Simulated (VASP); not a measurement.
# InW2 (R-3m) in VASP: single point with PBE

Aim: the single point of InW2 with PBE.

All numbers are computed with VASP 6.6.1; they aren't measurements. Logs are shortened: lines on timing, memory, paths and dates and some standing lists are left out, and cuts for length are marked.

## 1. The cell of the first run

It takes space group R-3m (No. 166, trigonal). Conventional cell: a = 3.094 Å, b = 3.094 Å, c = 20.325 Å, α = 90.00°, β = 90.00°, γ = 120.00°. In (site symmetry -3m) has 6 W at 3.05 Å and 6 In at 3.09 Å within 4.0 Å. Within 3.4 Å of W (site symmetry 3m) lie 9 W at 2.56 to 3.09 Å and 3 In at 3.05 Å.

## 2. Single point, PBE

File INCAR:

```
  ALGO = Normal
  EDIFF = 1E-6
  ENCUT = 500
  GGA = PE
  GGA_COMPAT = False
  ISIF = 2
  ISMEAR = 0
  LASPH = True
  LCHARG = False
  LREAL = False
  LWAVE = False
  NBANDS = 28
  NELM = 120
  PREC = Accurate
  SIGMA = 0.1
```

File KPOINTS:

```
k-points
0
Gamma
  6 6 6
```

File POSCAR:

```
InW2
1.0
    1.5468887388      0.8930966297      6.7748673886
   -1.5468887388      0.8930966297      6.7748673886
    0.0000000000     -1.7861932595      6.7748673886
In W
1 2
Direct
    0.0000000000      0.0000000000      0.0000000000
    0.7880908500      0.7880908500      0.7880908500
    0.2119091500      0.2119091500      0.2119091500
```

Potentials or basis: VASP PAW PBE potentials, release 64 (In_d, W_sv).

On the command line:

```console
> cat potpaw_PBE.64/In_d/POTCAR potpaw_PBE.64/W_sv/POTCAR > POTCAR
> mpirun -np 1 vasp_std > vasp.out
```

OUTCAR:

```text
EDIFF = 1E-6
   ENCUT = 500
   GGA = PE
   ISIF = 2
   ISMEAR = 0
   LASPH = True
   LREAL = False
   NELM = 120
   PREC = Accurate

 ion  position               nearest neighbor table
   1  0.000  0.000  0.000-   2 3.05   3 3.05   2 3.05   2 3.05   3 3.05   3 3.05
   2  0.788  0.788  0.788-   3 2.56   3 2.56   3 2.56   1 3.05   1 3.05   1 3.05
   3  0.212  0.212  0.212-   2 2.56   2 2.56   2 2.56   1 3.05   1 3.05   1 3.05

  LATTYP: Found a trigonal (rhomboedric) cell.
 ALAT       =     7.0063767022
 COS(alpha) =     0.9025097500

  Lattice vectors:

 A1 = (   1.5468887388,   0.8930966297,   6.7748673886)
 A2 = (  -1.5468887388,   0.8930966297,   6.7748673886)
 A3 = (   0.0000000000,  -1.7861932595,   6.7748673886)

Analysis of symmetry for initial positions (statically):
=====================================================================
 Subroutine PRICEL returns:
 Original cell was already a primitive cell.

 Routine SETGRP: Setting up the symmetry group for a
 trigonal (rhombohedral) supercell.

 Subroutine GETGRP returns: Found 12 space group operations
 (whereof 12 operations were pure point group operations)
 out of a pool of 12 trial point group operations.

The static configuration has the point symmetry D_3d.

Analysis of symmetry for dynamics (positions and initial velocities):
=====================================================================
 Subroutine PRICEL returns:
 Original cell was already a primitive cell.

 Routine SETGRP: Setting up the symmetry group for a
 trigonal (rhombohedral) supercell.

 Subroutine GETGRP returns: Found 12 space group operations
 (whereof 12 operations were pure point group operations)
 out of a pool of 12 trial point group operations.

The dynamic configuration has the point symmetry D_3d.

 Subroutine INISYM returns: Found 12 space group operations
 (whereof 12 operations are pure point group operations),
 and found     1 'primitive' translations

----------------------------------------------------------------------------------------

                                     Primitive cell

  volume of cell :      56.1577

  direct lattice vectors                    reciprocal lattice vectors
     1.546888739  0.893096630  6.774867389     0.323229452  0.186616611  0.049201455
    -1.546888739  0.893096630  6.774867389    -0.323229452  0.186616611  0.049201455
     0.000000000 -1.786193260  6.774867389     0.000000000 -0.373233223  0.049201455

  length of vectors
     7.006376702  7.006376702  7.006376702     0.376462245  0.376462245  0.376462245

  position of ions in fractional coordinates (direct lattice)
     0.000000000  0.000000000  0.000000000
     0.788090850  0.788090850  0.788090850
     0.211909150  0.211909150  0.211909150

  ion indices of the primitive-cell ions
   primitive index   ion index
                 1           1
                 2           2
                 3           3

----------------------------------------------------------------------------------------

 KPOINTS: k-points

Automatic generation of k-mesh.
 Grid dimensions read from file:
 generate k-points for:    6    6    6

 Generating k-lattice:

  Cartesian coordinates                     Fractional coordinates (reciprocal lattice)
     0.053871575  0.031102769  0.008200243     0.166666667  0.000000000 -0.000000000
    -0.053871575  0.031102769  0.008200243     0.000000000  0.166666667 -0.000000000
     0.000000000 -0.062205537  0.008200243     0.000000000  0.000000000  0.166666667

  Length of vectors
     0.062743707  0.062743707  0.062743707

  Shift w.r.t. Gamma in fractional coordinates (k-lattice)
     0.000000000  0.000000000  0.000000000

 Subroutine IBZKPT returns following result:
 ===========================================

 Found     32 irreducible k-points:

 Following reciprocal coordinates:
            Coordinates               Weight
  0.000000  0.000000  0.000000      1.000000
  0.166667 -0.000000  0.000000      6.000000
  0.333333  0.000000  0.000000      6.000000
  0.500000  0.000000  0.000000      3.000000
  0.166667  0.166667  0.000000      6.000000
  0.333333  0.166667  0.000000     12.000000
[... 16 lines left out ...]
  0.500000  0.500000  0.166667      6.000000
 -0.333333  0.500000  0.166667     12.000000
 [... further k-points ...]
   k-points           NKPTS =     32   k-points in BZ     NKDIM =     32   number of bands    NBANDS=     28
   number of dos      NEDOS =    301   number of ions     NIONS =      3
   total plane-waves  NPLWV = 157464
   dimension x,y,z NGX =    54 NGY =   54 NGZ =   54
   dimension x,y,z NGXF=   108 NGYF=  108 NGZF=  108
   ions per type =               1   2
   NGX,Y,Z   is equivalent  to a cutoff of  12.81, 12.81, 12.81 a.u.
   NGXF,Y,Z  is equivalent  to a cutoff of  25.63, 25.63, 25.63 a.u.
 SYSTEM =  unknown system
   PREC   = accura    normal or accurate (medium, high low for compatibility)
   ISTART =      0    job   : 0-new  1-cont  2-samecut
   ICHARG =      2    charge: 1-file 2-atom 10-const
   ISPIN  =      1    spin polarized calculation?
   LNONCOLLINEAR =      F non collinear calculations
   LSORBIT =      F    spin-orbit coupling
   LASPH  =      T    aspherical Exc in radial PAW
   ENCUT  =  500.0 eV  36.75 Ry    6.06 a.u.  12.77 12.77 12.77*2*pi/ulx,y,z
   NELM   =    120;   NELMIN=  2; NELMDL= -5     # of ELM steps
   EDIFF  = 0.1E-05   stopping-criterion for ELM
   LREAL  =      F    real-space projection
   EDIFFG = 0.1E-04   stopping-criterion for IOM
   NSW    =      0    number of steps for IOM
   IBRION =     -1    ionic relax: 0-MD 1-quasi-New 2-CG
   NFREE  =      0    steps in history (QN), initial steepest desc. (CG)
   ISIF   =      2    stress and relaxation
   ISYM   =      2    0-nonsym 1-usesym 2-fastsym
   POTIM  = 0.5000    time-step for ionic-motion
   TEBEG  =    0.0;   TEEND  =   0.0 temperature during run
   PSTRESS=    0.0 pullay stress
   NELECT =      41.0000    total number of electrons
   NUPDOWN=      -1.0000    fix difference up-down
   EMIN   =  10.00;   EMAX   =-10.00  energy-range for DOS
   EFERMI =   0.00;   METHOD = LEGACY
   ISMEAR =     0;   SIGMA  =   0.10  broadening in eV -4-tet -1-fermi 0-gaus
   EFERMI_NEDOS =   21; number of points for ismear=-14 and -15
   IALGO  =     38    algorithm
   IMIX   =      4    mixing-type and parameters
     AMIX     =   0.40;   BMIX     =  1.00
     AMIX_MAG =   1.60;   BMIX_MAG =  1.00
  volume/ion in A,a.u.               =      18.72       126.32
  Fermi-wavevector in a.u.,A,eV,Ry     =   1.474120  2.785683 29.565877  2.173031
  Thomas-Fermi vector in A             =   2.588930
   LORBIT       =      0    0 simple, 1 ext, 2 COOP (PROOUT), +10 PAW based schemes
   GGA     = PE    functional components
   LHFCALC =     F    Hartree Fock is set to
   AEXX    =    0.0000 exact exchange contribution
   IVDW    =     0    specifies the selected vdW correction
   LEPSILON=     F    determine dielectric tensor
   LRPA    =     F    only Hartree local field effects (RPA)
 non-spin polarized calculation
 Gauss-broadening in eV      SIGMA  =   0.10
  energy-cutoff  :      500.00
  volume of cell :       56.16
 maximum number of plane-waves:      1446
 NGX is ok and might be reduce to    54

 number of electron      41.0000005 magnetization

 Free energy of the ion-electron system (eV)
  ---------------------------------------------------
  ext. energy  EPLUGINS =         0.00000000
  ---------------------------------------------------
  free energy    TOTEN  =       -26.79518309 eV

  energy without entropy =      -26.77846375  energy(sigma->0) =      -26.78682342

 E-fermi :   9.8290     XC(G=0): -12.3723

 val. band max:        9.8283574482   @ k =  -0.1667   0.3333   0.1667
 cond. band min:       9.8318278429   @ k =   0.3333   0.1667   0.0000
 fundamental gap:      0.0034703947
 Fermi energy:         9.8290268553

 k-point     1 :       0.0000    0.0000    0.0000
  band No.  band energies     occupation
      1     -63.9878      2.00000
      2     -63.7936      2.00000
      3     -28.7134      2.00000
      4     -28.0887      2.00000
      5     -28.0887      2.00000
      6     -27.7264      2.00000
[... 20 lines left out ...]
     27      16.6752      0.00000
     28      20.5556      0.00000

 k-point     2 :       0.1667   -0.0000    0.0000
  band No.  band energies     occupation
      1     -63.9704      2.00000
      2     -63.7991      2.00000
      3     -28.6951      2.00000
      4     -28.2637      2.00000
      5     -28.1378      2.00000
      6     -27.7866      2.00000
[... 20 lines left out ...]
     27      17.3150      0.00000
     28      18.3536      0.00000

 k-point     3 :       0.3333    0.0000    0.0000
  band No.  band energies     occupation
      1     -63.9289      2.00000
      2     -63.8169      2.00000
      3     -28.6878      2.00000
      4     -28.5399      2.00000
      5     -28.2275      2.00000
      6     -27.8421      2.00000
[... 20 lines left out ...]
     27      14.0805      0.00000
     28      18.3795      0.00000

 k-point     4 :       0.5000    0.0000    0.0000
  band No.  band energies     occupation
      1     -63.8992      2.00000
      2     -63.8347      2.00000
      3     -28.7015      2.00000
      4     -28.6648      2.00000
      5     -28.2694      2.00000
      6     -27.7966      2.00000
[... 20 lines left out ...]
     27      14.3107      0.00000
     28      16.6920      0.00000

 k-point     5 :       0.1667    0.1667    0.0000
  band No.  band energies     occupation
      1     -63.9704      2.00000
      2     -63.7991      2.00000
      3     -28.6950      2.00000
      4     -28.2638      2.00000
      5     -28.1377      2.00000
      6     -27.7865      2.00000
[... 20 lines left out ...]
     27      17.4234      0.00000
     28      17.9755      0.00000

 k-point     6 :       0.3333    0.1667    0.0000
  band No.  band energies     occupation
      1     -63.9406      2.00000
      2     -63.8111      2.00000
      3     -28.6816      2.00000
      4     -28.4408      2.00000
      5     -28.2568      2.00000
      6     -27.8041      2.00000
[... 463 lines left out ...]
      5     -28.3589      2.00000
      6     -27.8214      2.00000
[... 20 lines left out ...]
     27      14.6982      0.00000
     28      16.4527      0.00000

 k-point    22 :      -0.1667    0.3333    0.1667
  band No.  band energies     occupation
      1     -63.8993      2.00000
      2     -63.8346      2.00000
      3     -28.6769      2.00000
      4     -28.6067      2.00000
      5     -28.3589      2.00000
      6     -27.8215      2.00000
[... 20 lines left out ...]
     27      14.7238      0.00000
     28      15.3895      0.00000

 k-point    23 :       0.5000    0.5000    0.1667
  band No.  band energies     occupation
      1     -63.9289      2.00000
      2     -63.8168      2.00000
      3     -28.6877      2.00000
      4     -28.5403      2.00000
      5     -28.2274      2.00000
      6     -27.8416      2.00000
[... 20 lines left out ...]
     27      15.5031      0.00000
     28      17.2498      0.00000

 k-point    24 :      -0.3333    0.5000    0.1667
  band No.  band energies     occupation
      1     -63.8993      2.00000
      2     -63.8346      2.00000
      3     -28.6770      2.00000
      4     -28.6069      2.00000
      5     -28.3589      2.00000
      6     -27.8214      2.00000
[... 20 lines left out ...]
     27      14.6201      0.00000
     28      16.4205      0.00000

 [... further k-points ...]

------------------------ aborting loop because EDIFF is reached ----------------------------------------

  FORCE on cell =-STRESS in cart. coord.  units (eV):
  Direction    XX          YY          ZZ          XY          YZ          ZX
  --------------------------------------------------------------------------------------
  -------------------------------------------------------------------------------------
  Total        0.0963710      0.0963710      0.1303745     -0.0000000     -0.0000000      0.0000000
  in kB        2.7494606      2.7494606      3.7195792     -0.0000000     -0.0000000      0.0000000
  external PRESSURE =       3.0728334 kB  Pullay stress =       0.0000000 kB

 VOLUME and BASIS-vectors are now :
 -----------------------------------------------------------------------------
  energy-cutoff  :      500.00
  volume of cell :       56.16
      direct lattice vectors                 reciprocal lattice vectors
     1.546888739  0.893096630  6.774867389     0.323229452  0.186616611  0.049201455
    -1.546888739  0.893096630  6.774867389    -0.323229452  0.186616611  0.049201455
     0.000000000 -1.786193260  6.774867389     0.000000000 -0.373233223  0.049201455

 POSITION                                       TOTAL-FORCE (eV/Angst)
 -----------------------------------------------------------------------------------
      0.00000      0.00000      0.00000         0.000000      0.000000      0.000000
      0.00000     -0.00000     16.01763        -0.000000      0.000000     -0.056351
      0.00000     -0.00000      4.30697        -0.000000     -0.000000      0.056351
 -----------------------------------------------------------------------------------
    total drift:                               -0.000000     -0.000000      0.000000

  FREE ENERGIE OF THE ION-ELECTRON SYSTEM (eV)
  ---------------------------------------------------
  free  energy   TOTEN  =       -26.7951830853 eV

  energy  without entropy=      -26.7784637480  energy(sigma->0) =      -26.78682342
```

It took 3.4 min on 1 thread of Intel Xeon 8481C, shared host; peak memory 0.4 GiB.

Results:

* Free energy: -26.7952 eV
* Pressure: 0.3 GPa
* Largest force: 0.056 eV/Å
* Band gap on the k mesh: zero (an odd number of electrons rules out a gap without spin polarisation)

Forces on the atoms (eV/Å):
```
In   0.000  0.000  0.000
W    0.000  0.000 -0.056
W    0.000  0.000  0.056
```

Stress tensor (GPa, compression positive):
```
0.27 0.00 0.00
0.00 0.27 0.00
0.00 0.00 0.37
```

Caveat: the k points lie up to 0.39 Å⁻¹ apart, too coarse for converged energies and pressures of a metal; spin-orbit coupling is left out, which moves the levels of the heavy elements.
